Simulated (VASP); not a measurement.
Ga2SnTe2:

```
CELL_PARAMETERS angstrom
4.76952 0.00000 0.00000
0.00000 4.76952 0.00000
0.00000 0.00000 6.46971
ATOMIC_POSITIONS crystal
Ga 0.00000 0.50000 0.50000
Ga 0.50000 0.00000 0.50000
Sn 0.00000 0.00000 0.00000
Te 0.50000 0.50000 0.24000
Te 0.50000 0.50000 0.76000
```

The cell was generated, and may not be a known phase.

```yaml
Program: VASP 6.6.1
Task: relaxation of cell and atoms
Functional: PBE
Potentials_or_basis: VASP PAW PBE potentials, release 64 (Ga_d, Sn_d, Te)
Cutoff: 600 eV
k_mesh: 4 × 4 × 4
Occupations: gaussian, width 0.1 eV
Spin: no spin polarisation
```

At the start: pressure 1.3 GPa; volume 29.44 Å³/atom.

Problem. Where does the relaxation end?

Solution. Over 13 steps the energy falls by 314.1 meV/atom and the volume is 27.40 Å³/atom (-6.9 %); space group P4/mmm (No. 123, to 0.1 Å) before and after.

The path:
```
step  energy change (eV)  largest force (eV/Å)  pressure (GPa)  volume (Å³)
   1              0.0000                1.4472            1.33       147.18
   2             -0.5002                0.8368           -1.19       152.20
   3             -0.7575                0.3668           -2.50       156.44
   4             -0.9684                0.3326           -4.05       164.12
   5             -1.2954                0.3903           -3.13       154.86
   6             -1.3722                0.4512           -2.30       149.82
   7             -1.3814                0.4740           -1.91       147.77
   8             -1.4579                0.5074           -1.02       143.05
   9             -1.4935                0.5199            0.25       137.69
  10             -1.5250                0.4264            0.17       137.15
  11             -1.5683                0.0293            0.31       135.52
  12             -1.5684                0.0014            0.28       135.61
  13             -1.5704                0.0122           -0.13       137.02
```

Final structure:
```
Ga Sn Te
1.0
     4.13837    0.00000    0.00000
     0.00000    4.13837    0.00000
     0.00000    0.00000    8.00084
Ga Sn Te
2 1 2
Direct
  0.00000 0.50000 0.50000
  0.50000 0.00000 0.50000
  0.00000 0.00000 0.00000
  0.50000 0.50000 0.21446
  0.50000 0.50000 0.78554
```

Caveat: a cell axis changed by over 15 % at a fixed basis, so the end point is rough.

The PBE cell relaxation behind this (5 atoms in its input) needed 8.6 min of wall time on one MPI rank of Intel Xeon 6975P-C (Granite Rapids). The command was `mpirun -np 1 vasp_std > vasp.out`. The host was shared, so the time is rough.
